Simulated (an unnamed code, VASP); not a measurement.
**MoW3 in VASP and in the unnamed code**

INCAR

```
ALGO = Normal ; EDIFF = 1E-7
ENCUT = 520 ; GGA = PE
ISIF = 2 ; ISMEAR = 0
ISPIN = 2 ; LASPH = True
LCHARG = False ; LMAXMIX = 4
LORBIT = 11 ; LREAL = False
LWAVE = False ; MAGMOM = 1 1 0 0 0 0 0 0
NBANDS = 70 ; NELM = 150
PREC = Accurate ; SIGMA = 0.1
```

The input KPOINTS:

```
k-points
0
Gamma
  4 4 4
```

The input POSCAR:

```
MoW3
1.0
    6.8948762530      0.0000000000      0.0000000000
    0.0000000000      6.8948762530      0.0000000000
    0.0000000000      0.0000000000      6.8948762530
Mo W
2 6
Direct
    0.5000000000      0.5000000000      0.5000000000
    0.0000000000      0.0000000000      0.0000000000
    0.3424536887      0.0000000000      0.0000000000
    0.6575463113      0.0000000000      0.0000000000
    0.0000000000      0.3424536887      0.0000000000
    0.0000000000      0.6575463113      0.0000000000
    0.0000000000      0.0000000000      0.3424536887
    0.0000000000      0.0000000000      0.6575463113
```

Input for the unnamed code:

```yaml
crystal:
  lattice:
    - [6.894876253, 0.0, 0.0]
    - [0.0, 6.894876253, 0.0]
    - [0.0, 0.0, 6.894876253]
  atoms:
    - { symbol: Mo, position: [0.5, 0.5, 0.5], spin: 1.0 }
    - { symbol: Mo, position: [0.0, 0.0, 0.0], spin: 1.0 }
    - { symbol: W, position: [0.3424536887, 0.0, 0.0] }
    - { symbol: W, position: [0.6575463113, 0.0, 0.0] }
    - { symbol: W, position: [0.0, 0.3424536887, 0.0] }
    - { symbol: W, position: [0.0, 0.6575463113, 0.0] }
    - { symbol: W, position: [0.0, 0.0, 0.3424536887] }
    - { symbol: W, position: [0.0, 0.0, 0.6575463113] }
basis:
  ecutwfc: 420
kpoints:
  mp_grid: { grid: [4, 4, 4] }
hamiltonian:
  xc: pbe
scf:
  occupations: { method: gaussian, width: 0.1 }
  lower_state_search: "off"
output:
  forces: true
  stress: true
  eigenvalues: true
  populations: true
magnetization:
  spin_polarized: true
```

Alike in both runs: task single point; functional PBE; k mesh 4 × 4 × 4; occupations gaussian, width 0.1 eV; collinear spin.

|  | VASP | unnamed code |
| --- | --- | --- |
| version | VASP 6.6.1 | unnamed code |
| potentials or method | VASP PAW PBE potentials, release 64 (Mo_sv, W_sv) | scalar-relativistic, plane waves, PAW |
| plane-wave cutoff (eV) | 520 | 420 |
| valence electrons in the cell | 112 | 112 |

The unnamed code gave:

| Property | Result |
| --- | --- |
| gap on the k mesh at the Fermi level (eV) | none |
| pressure (GPa) | 1.2 |
| rms of the force components (eV/Å) | 0.005 |
| net moment per atom (μB) | 0.49 |
| size of the moment on the site where the two differ most (μB) | 4.98 |

Estimate VASP's values.

gap on the k mesh at the Fermi level (eV): none; pressure (GPa): 1.1; rms of the force components (eV/Å): 0.246; net moment per atom (μB): 0.00; size of the moment on the site where the two differ most (μB): 0.00.

The net moments are unlike, so the other rows may belong to different states. Site moments also hang on the region over which each program counts them. Atom by atom the forces differ by 0.252 eV/Å (rms over components). A gap of «none» marks a metal or a gap that the smearing closes.

Neither program's run includes spin-orbit coupling.

How long it took:

- unnamed code: 60 s of wall time on 1 thread of an Arm Neoverse V1, started by `dft run input.yaml --threads 1 --pin off --max-ram 2560MiB --backend cpu --events-out ev --progress --plain --runs-dir out`.

Each time is that of a single run on a host shared with other jobs, which can slow it. A time includes anything else that the run computed. The unnamed code was a development build. These times show the scale of the cost.
